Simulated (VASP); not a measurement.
# Li (Im-3m) in VASP: a series of runs

Runs on Li. Level: PBEsol. Tasks: relaxation of cell and atoms, single point.

Everything below comes from runs of VASP 6.6.1. Logs are shortened: lines on timing, memory, paths and dates and some standing lists are left out, and cuts for length are marked.

**1. The cell of the first run**

It takes space group Im-3m (No. 229, cubic). Conventional cell: a = 3.509 Å, b = 3.509 Å, c = 3.509 Å, α = 90.00°, β = 90.00°, γ = 90.00°. Within 4.0 Å of Li (site symmetry m-3m) lie 14 Li at 3.04 to 3.51 Å.

**2. Relaxation of cell and atoms, PBEsol, target pressure 15 GPa, at which the enthalpy is minimised**

File INCAR:

```
PREC     = Accurate       # precision mode
ENCUT    = 750            # plane-wave cutoff, eV
EDIFF    = 1E-7           # SCF threshold, eV
ISMEAR   = -1             # smearing method
SIGMA    = 0.05           # smearing width, eV
LREAL    = False          # projectors in reciprocal space
LASPH    = True           # aspherical terms in the spheres
NELM     = 120            # most SCF steps
ALGO     = Normal         # electronic algorithm
ISIF     = 3              # what is computed and relaxed
LWAVE    = False          # write WAVECAR
LCHARG   = False          # write CHGCAR
GGA      = PS             # functional
IBRION   = 2              # ionic algorithm
NSW      = 80             # ionic steps
EDIFFG   = -0.01          # ionic threshold
PSTRESS  = 150.0        
GGA_COMPAT= False        
NELMIN   = 4
```

File KPOINTS:

```
regular mesh
0
Gamma
  10 10 10
```

File POSCAR:

```
Li
1.0
    3.0391430000      0.0000000000      0.0000000000
   -1.0130476349      2.8653315103      0.0000000000
   -1.0130476349     -1.4326656878      2.4814499170
Li
1
Direct
    0.0000000000      0.0000000000      0.0000000000
```

Potentials or basis: VASP PAW PBE potentials, release 64 (Li_sv).

The run is started by

```sh
$ cat potpaw_PBE.64/Li_sv/POTCAR > POTCAR
$ mpirun -np 1 vasp_std > vasp.out
```

OUTCAR:

```text
PREC = Accurate
   ENCUT = 750
   EDIFF = 1E-7
   ISMEAR = -1
   LREAL = False
   LASPH = True
   NELM = 120
   ISIF = 3
   GGA = PS
   IBRION = 2
   NSW = 80
   EDIFFG = -0.01
   PSTRESS = 150.0
   NELMIN = 4

 ion  position               nearest neighbor table
   1  0.000  0.000  0.000-

  LATTYP: Found a body centered cubic cell.
 ALAT       =     3.5093000583

  Lattice vectors:

 A1 = (   3.0391430000,   0.0000000000,   0.0000000000)
 A2 = (  -1.0130476349,   2.8653315103,   0.0000000000)
 A3 = (  -1.0130476349,  -1.4326656878,   2.4814499170)

Analysis of symmetry for initial positions (statically):
=====================================================================
 Subroutine PRICEL returns:
 Original cell was already a primitive cell.

 Routine SETGRP: Setting up the symmetry group for a
 body centered cubic supercell.

 Subroutine GETGRP returns: Found 48 space group operations
 (whereof 48 operations were pure point group operations)
 out of a pool of 48 trial point group operations.

The static configuration has the point symmetry O_h .

Analysis of symmetry for dynamics (positions and initial velocities):
=====================================================================
 Subroutine PRICEL returns:
 Original cell was already a primitive cell.

 Routine SETGRP: Setting up the symmetry group for a
 body centered cubic supercell.

 Subroutine GETGRP returns: Found 48 space group operations
 (whereof 48 operations were pure point group operations)
 out of a pool of 48 trial point group operations.

The dynamic configuration has the point symmetry O_h .

 Subroutine INISYM returns: Found 48 space group operations
 (whereof 48 operations are pure point group operations),
 and found     1 'primitive' translations

----------------------------------------------------------------------------------------

                                     Primitive cell

  volume of cell :      21.6088

  direct lattice vectors                    reciprocal lattice vectors
     3.039143000  0.000000000  0.000000000     0.329040127  0.116333249  0.201495091
    -1.013047635  2.865331510  0.000000000     0.000000000  0.348999757  0.201495091
    -1.013047635 -1.432665688  2.481449917     0.000000000  0.000000000  0.402990201

  length of vectors
     3.039143000  3.039143000  3.039143000     0.402990201  0.402990201  0.402990201

  position of ions in fractional coordinates (direct lattice)
     0.000000000  0.000000000  0.000000000

  ion indices of the primitive-cell ions
   primitive index   ion index
                 1           1

----------------------------------------------------------------------------------------

 KPOINTS: regular mesh

Automatic generation of k-mesh.
 Grid dimensions read from file:
 generate k-points for:   10   10   10

 Generating k-lattice:

  Cartesian coordinates                     Fractional coordinates (reciprocal lattice)
     0.032904013  0.011633325  0.020149509     0.100000000  0.000000000  0.000000000
     0.000000000  0.034899976  0.020149509     0.000000000  0.100000000  0.000000000
     0.000000000  0.000000000  0.040299020     0.000000000  0.000000000  0.100000000

  Length of vectors
     0.040299020  0.040299020  0.040299020

  Shift w.r.t. Gamma in fractional coordinates (k-lattice)
     0.000000000  0.000000000  0.000000000

 Subroutine IBZKPT returns following result:
 ===========================================

 Found     47 irreducible k-points:

 Following reciprocal coordinates:
            Coordinates               Weight
  0.000000  0.000000  0.000000      1.000000
  0.100000  0.000000  0.000000     12.000000
  0.200000  0.000000  0.000000     12.000000
  0.300000 -0.000000  0.000000     12.000000
  0.400000 -0.000000  0.000000     12.000000
  0.500000 -0.000000  0.000000      6.000000
[... 16 lines left out ...]
  0.300000  0.300000  0.100000      8.000000
 -0.300000  0.300000  0.100000     24.000000
 [... further k-points ...]
   k-points           NKPTS =     47   k-points in BZ     NKDIM =     47   number of bands    NBANDS=      5
   number of dos      NEDOS =    301   number of ions     NIONS =      1
   total plane-waves  NPLWV =  21952
   dimension x,y,z NGX =    28 NGY =   28 NGZ =   28
   dimension x,y,z NGXF=    56 NGYF=   56 NGZF=   56
   ions per type =               1
   NGX,Y,Z   is equivalent  to a cutoff of  15.32, 15.32, 15.32 a.u.
   NGXF,Y,Z  is equivalent  to a cutoff of  30.63, 30.63, 30.63 a.u.
 SYSTEM =  unknown system
   PREC   = accura    normal or accurate (medium, high low for compatibility)
   ISTART =      0    job   : 0-new  1-cont  2-samecut
   ICHARG =      2    charge: 1-file 2-atom 10-const
   ISPIN  =      1    spin polarized calculation?
   LNONCOLLINEAR =      F non collinear calculations
   LSORBIT =      F    spin-orbit coupling
   LASPH  =      T    aspherical Exc in radial PAW
   ENCUT  =  750.0 eV  55.12 Ry    7.42 a.u.   6.79  6.79  6.79*2*pi/ulx,y,z
   NELM   =    120;   NELMIN=  4; NELMDL= -5     # of ELM steps
   EDIFF  = 0.1E-06   stopping-criterion for ELM
   LREAL  =      F    real-space projection
   EDIFFG = -.1E-01   stopping-criterion for IOM
   NSW    =     80    number of steps for IOM
   IBRION =      2    ionic relax: 0-MD 1-quasi-New 2-CG
   NFREE  =      1    steps in history (QN), initial steepest desc. (CG)
   ISIF   =      3    stress and relaxation
   ISYM   =      2    0-nonsym 1-usesym 2-fastsym
   POTIM  = 0.5000    time-step for ionic-motion
   TEBEG  =    0.0;   TEEND  =   0.0 temperature during run
   PSTRESS=  150.0 pullay stress
   NELECT =       3.0000    total number of electrons
   NUPDOWN=      -1.0000    fix difference up-down
   EMIN   =  10.00;   EMAX   =-10.00  energy-range for DOS
   EFERMI =   0.00;   METHOD = LEGACY
   ISMEAR =    -1;   SIGMA  =   0.05  broadening in eV -4-tet -1-fermi 0-gaus
   EFERMI_NEDOS =   21; number of points for ismear=-14 and -15
   IALGO  =     38    algorithm
   IMIX   =      4    mixing-type and parameters
     AMIX     =   0.40;   BMIX     =  1.00
     AMIX_MAG =   1.60;   BMIX_MAG =  1.00
  volume/ion in A,a.u.               =      21.61       145.82
  Fermi-wavevector in a.u.,A,eV,Ry     =   0.847692  1.601906  9.776897  0.718582
  Thomas-Fermi vector in A             =   1.963238
   LORBIT       =      0    0 simple, 1 ext, 2 COOP (PROOUT), +10 PAW based schemes
   GGA     = PS    functional components
   LHFCALC =     F    Hartree Fock is set to
   AEXX    =    0.0000 exact exchange contribution
   IVDW    =     0    specifies the selected vdW correction
   LEPSILON=     F    determine dielectric tensor
   LRPA    =     F    only Hartree local field effects (RPA)
 conjugate gradient relaxation of ions
 non-spin polarized calculation
  energy-cutoff  :      750.00
  volume of cell :       21.61
 maximum number of plane-waves:      1048
   NGX = 13   NGY = 13   NGZ = 13

--------------------------------------- Ionic step        1  -------------------------------------------

 number of electron       2.9999999 magnetization

 Free energy of the ion-electron system (eV)
  ---------------------------------------------------
  ext. energy  EPLUGINS =         0.00000000
  ---------------------------------------------------
  free energy    TOTEN  =        -1.95873542 eV

  energy without entropy =       -1.95240575  energy(sigma->0) =       -1.95557058

------------------------ aborting loop because EDIFF is reached ----------------------------------------

  FORCE on cell =-STRESS in cart. coord.  units (eV):
  Direction    XX          YY          ZZ          XY          YZ          ZX
  --------------------------------------------------------------------------------------
  -------------------------------------------------------------------------------------
  Total       -0.1182780     -0.1182780     -0.1182780     -0.0000000     -0.0000000     -0.0000000
  in kB       -8.7696640     -8.7696641     -8.7696643     -0.0000001     -0.0000002     -0.0000002
  external PRESSURE =    -158.7696641 kB  Pullay stress =     150.0000000 kB
[... 24 lines left out ...]
--------------------------------------- Ionic step        2  -------------------------------------------

 number of electron       2.9999998 magnetization

 E-fermi :   1.4793     XC(G=0):  -7.6938

 val. band max:        1.4483458013   @ k =   0.3000   0.2000   0.0000
 cond. band min:       1.5459108278   @ k =   0.4000   0.1000   0.0000
 fundamental gap:      0.0975650265
 Fermi energy:         1.4792520568

 k-point     1 :       0.0000    0.0000    0.0000
  band No.  band energies     occupation
      1     -44.0489      2.00000
      2      -2.4390      2.00000
      3      19.0207      0.00000
      4      19.0207      0.00000
      5      19.0207      0.00000
[... 177 lines left out ...]
 k-point    24 :      -0.3000    0.3000    0.1000
  band No.  band energies     occupation
      1     -44.0084      2.00000
      2      -0.3710      2.00000
      3      10.1893      0.00000
      4      13.5987      0.00000
      5      16.5614      0.00000

 [... further k-points ...]

------------------------ aborting loop because EDIFF is reached ----------------------------------------

  FORCE on cell =-STRESS in cart. coord.  units (eV):
  Direction    XX          YY          ZZ          XY          YZ          ZX
  --------------------------------------------------------------------------------------
  -------------------------------------------------------------------------------------
  Total        0.5403542      0.5403542      0.5403542      0.0000000      0.0000000      0.0000000
  in kB       55.5677414     55.5677418     55.5677436      0.0000006      0.0000015      0.0000011
  external PRESSURE =     -94.4322577 kB  Pullay stress =     150.0000000 kB
[... 57 lines left out ...]
  energy  without entropy=       -1.7674752993  energy(sigma->0) =       -1.77111600

  enthalpy is  TOTEN    =        -0.5348338257 eV   P V=        1.2399228750

[... ionic steps 4 to 16 ...]

--------------------------------------- Ionic step       17  -------------------------------------------

 number of electron       3.0000002 magnetization

------------------------ aborting loop because EDIFF is reached ----------------------------------------
[... 69 lines left out ...]
--------------------------------------- Ionic step       19  -------------------------------------------

 number of electron       3.0000002 magnetization

 Free energy of the ion-electron system (eV)
  ---------------------------------------------------
  ext. energy  EPLUGINS =         0.00000000
  ---------------------------------------------------
  free energy    TOTEN  =        -1.70618528 eV

  energy without entropy =       -1.69879062  energy(sigma->0) =       -1.70248795

 E-fermi :   2.3419     XC(G=0):  -8.3327

 val. band max:        2.3340325404   @ k =   0.3000   0.2000   0.0000
 cond. band min:       2.3677813374   @ k =   0.4000   0.1000   0.0000
 fundamental gap:      0.0337487970
 Fermi energy:         2.3418528743

 k-point     1 :       0.0000    0.0000    0.0000
  band No.  band energies     occupation
      1     -42.9181      2.00000
      2      -1.7555      2.00000
      3      22.8170      0.00000
      4      22.8170      0.00000
      5      22.8170      0.00000
[... 177 lines left out ...]
 k-point    24 :      -0.3000    0.3000    0.1000
  band No.  band energies     occupation
      1     -42.8288      2.00000
      2       0.3995      2.00000
      3      12.5329      0.00000
      4      16.4227      0.00000
      5      19.9975      0.00000

 [... further k-points ...]

------------------------ aborting loop because EDIFF is reached ----------------------------------------

  FORCE on cell =-STRESS in cart. coord.  units (eV):
  Direction    XX          YY          ZZ          XY          YZ          ZX
  --------------------------------------------------------------------------------------
  -------------------------------------------------------------------------------------
  Total        1.1630389      1.1630389      1.1630390      0.0000000      0.0000001      0.0000000
  in kB      150.0602892    150.0602912    150.0602993      0.0000029      0.0000070      0.0000050
  external PRESSURE =       0.0602932 kB  Pullay stress =     150.0000000 kB
[... 20 lines left out ...]
  energy  without entropy=       -1.6987906203  energy(sigma->0) =       -1.70248795

  enthalpy is  TOTEN    =        -0.5436136527 eV   P V=        1.1625716233

 reached required accuracy - stopping structural energy minimisation
```

Wall time 49 s (1 thread of Intel Xeon 8481C, shared host); peak memory 0.15 GiB.

What came out:

```yaml
Free_energy: -1.7062 eV
Relaxed_volume: 12.42 Å³/atom
Relaxed_cell: a = 2.527 Å, b = 2.527 Å, c = 2.527 Å, α = 109.47°, β = 109.47°, γ = 109.47°
Space_group_after_relaxing_to_0.1_Å: Im-3m (No. 229)
Energy_change_on_relaxing_the_run_minimises_the_enthalpy: +252.6 meV/atom
Ionic_steps: 19
Pressure_after_relaxing: 15.0 GPa
Band_gap_on_the_k_mesh: zero (an odd number of electrons rules out a gap without spin polarisation)
```

Step by step:
```tsv
step	energy change (eV)	largest force (eV/Å)	pressure (GPa)	volume (Å³)
1	0.0000	0.0000	-0.88	21.61
2	0.0625	0.0000	5.56	15.58
3	0.1840	0.0000	11.72	13.24
4	0.2601	0.0000	15.37	12.34
5	0.2458	0.0000	14.68	12.49
6	0.2458	0.0000	14.68	12.49
7	0.2460	0.0000	14.69	12.49
8	0.2460	0.0000	14.69	12.49
9	0.2460	0.0000	14.69	12.49
10	0.2460	0.0000	14.69	12.49
11	0.2460	0.0000	14.69	12.49
12	0.2460	0.0000	14.69	12.49
13	0.2461	0.0000	14.70	12.49
14	0.2462	0.0000	14.70	12.49
15	0.2464	0.0000	14.71	12.48
16	0.2468	0.0000	14.73	12.48
17	0.2476	0.0000	14.77	12.47
18	0.2493	0.0000	14.85	12.45
19	0.2526	0.0000	15.01	12.42
```

Final structure:
```cif
data_structure
_symmetry_space_group_name_H-M 'P 1'
_symmetry_Int_Tables_number 1
_cell_length_a 2.5267
_cell_length_b 2.5267
_cell_length_c 2.5267
_cell_angle_alpha 109.471
_cell_angle_beta 109.471
_cell_angle_gamma 109.471
_cell_volume 12.42
loop_
_atom_site_label
_atom_site_type_symbol
_atom_site_fract_x
_atom_site_fract_y
_atom_site_fract_z
_atom_site_occupancy
Li1 Li 0.00000 0.00000 0.00000 1
```

Levels at points of the mesh, in eV from the Fermi level:
| k point | band 1 | band 2 | band 3 | band 4 |
| --- | --- | --- | --- | --- |
| (0.00, 0.00, 0.00) | -45.26 | -4.10 | 20.48 | 20.48 |
| (0.50, 0.00, 0.00) | -45.14 | 0.05 | 5.25 | 14.41 |
| (0.50, 0.50, 0.50) | -45.06 | 7.52 | 7.52 | 7.52 |

Caveat: the cell is relaxed towards a set pressure, so the run minimises the enthalpy, not the energy; the volume moved by over 15 % at a fixed basis, so the end points are rough; the PAW data sets were made with another functional, which shifts forces and pressure a little.

**3. Single point, PBEsol**

This run uses another cell than the first one, of 8.85 Å³/atom.

File INCAR:

```
SYSTEM = Li
ALGO     = Normal         ! electronic algorithm
EDIFF    = 1E-6           ! SCF threshold, eV
ENCUT    = 750            ! plane-wave cutoff, eV
GGA      = PS             ! functional
GGA_COMPAT= .False.      
ISIF     = 2              ! what is computed and relaxed
ISMEAR   = -1             ! smearing method
LASPH    = .True.         ! aspherical terms in the spheres
LCHARG   = .False.        ! write CHGCAR
LREAL    = .False.        ! projectors in reciprocal space
LWAVE    = .False.        ! write WAVECAR
NBANDS   = 8              ! bands
NELM     = 120            ! most SCF steps
PREC     = Accurate       ! precision mode
SIGMA    = 0.05           ! smearing width, eV
```

File KPOINTS:

```
k-points
0
Gamma
  10 10 10
  0 0 0
```

File POSCAR:

```
Li
1.0
    2.2572457439     -0.0000000125     -0.0000000216
   -0.7524152362      2.1281517006     -0.0000000216
   -0.7524152362     -1.0640758190      1.8430334538
Li
1
Direct
    0.0000000000      0.0000000000      0.0000000000
```

Potentials or basis: VASP PAW PBE potentials, release 64 (Li_sv).

The run is started by

```sh
$ cat potpaw_PBE.64/Li_sv/POTCAR > POTCAR
$ mpirun -np 1 vasp_std > vasp.out
```

It took 3.5 s on 1 thread of Intel Xeon 8481C, shared host; peak memory 0.12 GiB.

It converged, with:

| Item | Value |
| --- | --- |
| Free energy | -1.0986 eV |
| Pressure | 44.3 GPa |
| Band gap on the k mesh | zero (an odd number of electrons rules out a gap without spin polarisation) |

Levels at points of the mesh, in eV from the Fermi level:
```tsv
k point	band 1	band 2	band 3	band 4	band 5	band 6
(0.00, 0.00, 0.00)	-45.10	-4.02	25.50	25.50	25.50	33.14
(0.50, 0.00, 0.00)	-44.73	-0.11	7.34	17.97	20.28	22.97
(0.50, 0.50, 0.50)	-44.53	9.32	9.32	9.32	12.62	12.62
```

Caveat: the cell stands under pressure; the PAW data sets were made with another functional, which shifts forces and pressure a little.

The gap in the log of VASP goes by the Fermi energy; the results here count the filled bands.